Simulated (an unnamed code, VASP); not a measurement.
# Si: VASP beside the unnamed code

The input INCAR:

```
SYSTEM = Si
PREC     = Accurate       ! precision mode
ENCUT    = 520            ! plane-wave cutoff, eV
EDIFF    = 1E-6           ! SCF threshold, eV
ISMEAR   = 0              ! smearing method
SIGMA    = 0.03           ! smearing width, eV
LREAL    = .FALSE.        ! projectors in reciprocal space
LASPH    = .TRUE.         ! aspherical terms in the spheres
NELM     = 100            ! most SCF steps
ALGO     = Normal         ! electronic algorithm
ISIF     = 2              ! what is computed and relaxed
LWAVE    = .FALSE.        ! write WAVECAR
LCHARG   = .FALSE.        ! write CHGCAR
GGA      = CA             ! functional
NBANDS   = 16             ! bands
```

File KPOINTS:

```
Automatic mesh
0
G
  12 12 6
  0 0 0
```

File POSCAR:

```
Si
1.0
    3.9087888130      0.0000000000      0.0000000000
   -1.9543944065      3.3851104101      0.0000000000
    0.0000000000      0.0000000000      5.9487856945
Si
4
Direct
    0.3333333333      0.6666666667      0.0534951140
    0.6666666667      0.3333333333      0.5534951140
    0.3333333333      0.6666666667      0.4465048860
    0.6666666667      0.3333333333      0.9465048860
```

Input for the unnamed code:

```yaml
crystal:
  lattice:
    - [3.908788813, 0.0, 0.0]
    - [-1.9543944065, 3.3851104101, 0.0]
    - [0.0, 0.0, 5.9487856945]
  atoms:
    - { symbol: Si, position: [0.3333333333, 0.6666666667, 0.053495114] }
    - { symbol: Si, position: [0.6666666667, 0.3333333333, 0.553495114] }
    - { symbol: Si, position: [0.3333333333, 0.6666666667, 0.446504886] }
    - { symbol: Si, position: [0.6666666667, 0.3333333333, 0.946504886] }
basis:
  ecutwfc: 420
kpoints:
  mp_grid: { grid: [12, 12, 6] }
hamiltonian:
  xc: lda
  pseudopotentials: { kind: paw, paw: { folder: soft_1 } }
scf:
  occupations: { method: gaussian, width: 0.03 }
output:
  forces: true
  stress: true
  eigenvalues: true
```

Alike in both runs: task single point; functional LDA; k mesh 12 × 12 × 6; occupations gaussian, width 0.03 eV; no spin polarisation.

```csv
,VASP,unnamed code
version,VASP 6.6.1,unnamed code
potentials or method,"VASP PAW LDA potentials, release 64 (Si), cutoff 520 eV","scalar-relativistic, plane waves, PAW"
valence electrons in the cell,16,16
```

The unnamed code gave:

```
gap on the k mesh at the Fermi level (eV)                     : none
pressure (GPa)                                                : -0.1
traceless stress, the component that is largest in VASP (GPa) : 7.53
rms of the force components (eV/Å)                            : 0.264
```

Question: Estimate VASP's values.

Answer: gap on the k mesh at the Fermi level (eV): none; pressure (GPa): 0.0; traceless stress, the component that is largest in VASP (GPa): 7.57; rms of the force components (eV/Å): 0.263.

LDA's correlation is that of Perdew and Zunger in VASP and of Perdew and Wang (1992) in the unnamed code. Atom by atom the forces differ by 0.001 eV/Å (rms over components). A gap of «none» marks a metal or a gap that the smearing closes.

How long it took:

|  | VASP | unnamed code |
| --- | --- | --- |
| wall time | not given | 3.6 s |
| run on | 1 core | 2 threads |
| processor | Intel Xeon 6975P-C | Arm Neoverse N1 |
| launch command | `mpirun -np 1 vasp_std > vasp.out` | `dft run input.yaml --threads 2 --pin off --max-ram 4096MiB --backend cpu --events-out ev --progress --plain --runs-dir out` |

Each run was timed once on a host shared with other jobs, which can slow it. A run may also have computed things that aren't shown. The unnamed code was a development build.
